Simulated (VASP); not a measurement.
Wanted: the native input for a VASP 6.6.1 run.

| Quantity | Value |
| --- | --- |
| Task | single point |
| Functional | PBE |
| Potentials or basis | VASP PAW PBE potentials, release 64 (Sn_d, Pb_d, O) |
| Cutoff | 600 eV |
| k mesh | 3 × 3 × 3 |
| Occupations | gaussian, width 0.15 eV |
| Spin | no spin polarisation |
| Dipole correction | no |
| Further INCAR settings | ALGO = Normal; EDIFF = 1e-06; NBANDS = 39 |

The structure of Sn2PbO3 lies in POSCAR:

```
Sn2PbO3
1.0
    6.0807993907      0.0000000000      0.0000000000
   -3.0403996953      5.2661267477      0.0000000000
    0.0000000000      0.0000000000      3.9307933774
Sn Pb O
2 1 3
Direct
    0.6666666667      0.3333333333      0.2584751975
    0.3333333333      0.6666666667      0.7415248025
    0.0000000000      0.0000000000      0.5000000000
    0.5000000000      0.0000000000      0.0000000000
    0.0000000000      0.5000000000      0.0000000000
    0.5000000000      0.5000000000      0.0000000000
```

The cell was generated, and may not be a known phase.

These files were run (other wordings do the same):

INCAR

```
SYSTEM = Sn2PbO3
PREC = Accurate
ENCUT = 600
EDIFF = 1E-6
ISMEAR = 0
SIGMA = 0.15
LREAL = .False.
LASPH = .True.
NELM = 120
ALGO = Normal
ISIF = 2
LWAVE = .False.
LCHARG = .True.
GGA = PE
LELF = .True.
LVHAR = .True.
NBANDS = 39
GGA_COMPAT = .False.
```

KPOINTS

```
regular mesh
0
Gamma
  3 3 3
  0 0 0
```

Potentials or basis: VASP PAW PBE potentials, release 64 (Sn_d, Pb_d, O).

Launch:

```sh
$ cat potpaw_PBE.64/Sn_d/POTCAR potpaw_PBE.64/Pb_d/POTCAR potpaw_PBE.64/O/POTCAR > POTCAR
$ mpirun -np 1 vasp_std > vasp.out
```

It gave:

| Quantity | Value |
| --- | --- |
| Pressure | 0.4 GPa |
| Largest force | 0.051 eV/Å |
| Band gap on the k mesh | zero (bands 30 and 31 overlap by 0.43 eV) |

Caveat: the k points lie up to 0.53 Å⁻¹ apart; semilocal functionals underestimate gaps, and a narrow one can read as zero; spin-orbit coupling is left out, which moves the levels of the heavy elements.

Run time: 93 s on 1 thread of Intel(R) Xeon(R) Processor (Emerald Rapids), on a shared host, peak memory 0.28 GiB.
